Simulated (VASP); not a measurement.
Crystal: BeS.

```
Be S
1.0
     0.00000    2.25936    2.25936
     2.25936    0.00000    2.25936
     2.25936    2.25936    0.00000
Be S
1 1
Direct
  0.00000 0.00000 0.00000
  0.50000 0.50000 0.50000
```

This cell differs from its parent crystal: strain -2.5%.

Base run:

* Program: VASP 6.6.1
* Functional: PBE
* Potentials or basis: VASP PAW PBE potentials, release 64 (Be, S)
* Cutoff: 600 eV
* k mesh: 6 × 6 × 6
* Occupations: gaussian, width 0.01 eV
* Spin: no spin polarisation

Its results: band gap on the k mesh 1.02 eV (least direct gap 4.36 eV); pressure 9.2 GPa.

Task: The run is repeated on the same cell with these changes: k mesh from 6 × 6 × 6 to 10 × 10 × 10; occupations from gaussian, width 0.01 eV to fermi-dirac, width 0.02 eV. What comes out?

Result: Band gap on the k mesh 1.07 eV (least direct gap 4.37 eV); pressure 8.9 GPa.

Caveats: the cell stands under pressure; the structure was generated, so it needn't be the stable form of BeS.

A k mesh can miss the band edges.

Cost: of two timed runs behind this (PBE single point; inputs of 2 atoms), the shorter took 3.7 s of wall time and the longer 8.5 s, on one MPI rank of Intel Xeon Platinum 8488C (Sapphire Rapids). Launch command: `mpirun -np 1 vasp_std > vasp.out`. The hosts were shared, so the times are rough.
